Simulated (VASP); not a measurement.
Set up this calculation in VASP 6.6.1, as the native input.

- Task: relaxation of volume and atoms at fixed shape
- Functional: PBEsol
- Potentials or basis: VASP PAW PBE potentials, release 64 (Be)
- Cutoff: 600 eV
- k mesh: 12 × 12 × 7
- Occupations: methfessel-paxton, width 0.02 eV
- Spin: no spin polarisation
- Dipole correction: no
- Further INCAR settings: ALGO = Normal; EDIFF = 1e-06; IBRION = 2; EDIFFG = -0.02; NSW = 80; ISIF = 8

The structure of Be lies in POSCAR:

```
Be
1.0
    2.2853000000      0.0000000000      0.0000000000
   -1.1426500000      1.9791278553      0.0000000000
    0.0000000000      0.0000000000      3.5842000000
Be
2
Direct
    0.3333333333      0.6666666667      0.2500000000
    0.6666666667      0.3333333333      0.7500000000
```

One way to write it, as run:

INCAR

```
PREC = Accurate
ENCUT = 600
EDIFF = 1E-6
ISMEAR = 1
SIGMA = 0.02
LREAL = False
LASPH = True
NELM = 100
ALGO = Normal
ISIF = 8
LWAVE = False
LCHARG = False
GGA = PS
IBRION = 2
NSW = 80
EDIFFG = -0.02
```

KPOINTS

```
regular mesh
0
Gamma
  12 12 7
```

Potentials or basis: VASP PAW PBE potentials, release 64 (Be).

Launch:

```sh
$ cat potpaw_PBE.64/Be/POTCAR > POTCAR
$ mpirun -np 1 vasp_std > vasp.out
```

Results of the run:

```yaml
Relaxed_volume: 7.86 Å³/atom
Relaxed_cell: a = 2.262 Å, b = 2.262 Å, c = 3.547 Å, α = 90.00°, β = 90.00°, γ = 120.00°
Space_group_after_relaxing_to_0.1_Å: P6_3/mmc (No. 194)
Energy_gained_by_relaxing: 2.9 meV/atom
Ionic_steps: 3
Pressure_after_relaxing: 0.0 GPa
Band_gap_on_the_k_mesh: zero (bands 2 and 3 overlap by 1.90 eV)
```

Caveat: the PAW data sets were made with another functional, which shifts forces and pressure a little.

It took 13 s on 1 thread of Intel(R) Xeon(R) Platinum 8259CL CPU @ 2.50GHz (Skylake/Cascade Lake), on a shared host, peak memory 0.13 GiB.
